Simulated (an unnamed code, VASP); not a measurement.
**SiBi: VASP beside the unnamed code**

```xyz
2
Lattice="0.0000 2.9402 2.9402 2.9402 0.0000 2.9402 2.9402 2.9402 0.0000" Properties=species:S:1:pos:R:3 pbc="T T T"
Si    2.9402    2.9402    2.9402
Bi    0.0000    0.0000    0.0000
```

Alike in both runs: functional PBE; k mesh 16 × 16 × 16; occupations gaussian, width 0.1 eV; no spin polarisation.

The unnamed code relaxed the structure, and its values are those at the end. VASP's run is a single point on that final structure, the one shown.

|  | VASP | unnamed code |
| --- | --- | --- |
| version | VASP 6.6.1 | unnamed code |
| potentials or method | VASP PAW PBE potentials, release 64 (Si, Bi_d) | scalar-relativistic, plane waves, PAW |
| plane-wave cutoff (eV) | 520 | 420 |
| valence electrons in the cell | 19 | 19 |

|  | VASP | unnamed code | unnamed code less VASP |
| --- | --- | --- | --- |
| gap on the k mesh at the Fermi level (eV) | none | none | - |
| pressure (GPa) | 0.0 | 0.0 | +0.04 |

A gap of «none» marks a metal or a gap that the smearing closes.

Spin-orbit coupling is off throughout.

How long it took:

|  | VASP | unnamed code |
| --- | --- | --- |
| wall time | not given | 42 s |
| run on | 1 core | 1 thread |
| processor | AMD EPYC 9R45 (Zen 5) | Arm Neoverse N1 |
| launch command | `mpirun -np 1 vasp_std > vasp.out` | `dft run input.yaml --threads 1 --pin off --max-ram 2560MiB --backend cpu --events-out ev --progress --plain --runs-dir out` |

Each time is that of a single run on a host shared with other jobs, which can slow it. The unnamed code's time covers its whole relaxation, of 4 steps. The unnamed code was a development build. These times show the scale of the cost.
